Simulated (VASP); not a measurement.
Here is a VASP 6.6.1 calculation.

The input INCAR:

```
PREC = Accurate
ENCUT = 600
EDIFF = 1E-7
ISMEAR = 0
SIGMA = 0.1
LREAL = F
LASPH = T
NELM = 120
ALGO = Normal
ISIF = 3
LWAVE = F
LCHARG = F
IBRION = 2
NSW = 100
EDIFFG = -0.002
GGA_COMPAT = F
NELMIN = 4
```

KPOINTS

```
regular mesh
0
Gamma
  18 18 18
```

Contents of POSCAR:

```
VN
1.0
    0.0000000000      2.0214115156      2.0214115156
    2.0214115156      0.0000000000      2.0214115156
    2.0214115156      2.0214115156      0.0000000000
V N
1 1
Direct
    0.0000000000      0.0000000000      0.0000000000
    0.5000000000      0.5000000000      0.5000000000
```

Potentials or basis: VASP PAW LDA potentials, release 64 (V_sv, N).

Command:

```bash
$ cat potpaw_LDA.64/V_sv/POTCAR potpaw_LDA.64/N/POTCAR > POTCAR
$ mpirun -np 1 vasp_std > vasp.out
```

Question: Predict the relaxed volume.

Answer: 8.28 Å³/atom.

Question: Estimate the space group after relaxing (to 0.05 Å).

Answer: Fm-3m (No. 225).

Question: Predict the relaxed cell.

Answer: a = 2.861 Å, b = 2.861 Å, c = 2.861 Å, α = 60.00°, β = 60.00°, γ = 60.00°.

The path:
| step | energy change (eV) | largest force (eV/Å) | pressure (GPa) | volume (Å³) |
| --- | --- | --- | --- | --- |
| 1 | 0.0000 | 0.0000 | 1.06 | 16.52 |
| 2 | 0.0003 | 0.0000 | -1.75 | 16.65 |
| 3 | -0.0002 | 0.0000 | -0.02 | 16.57 |

Caveat: the run has no spin polarisation.

Cost: the LDA cell relaxation behind this (2 atoms in its input) needed 32 s of wall time on one MPI rank of Intel Xeon 6975P-C (Granite Rapids). The host was shared with other jobs.
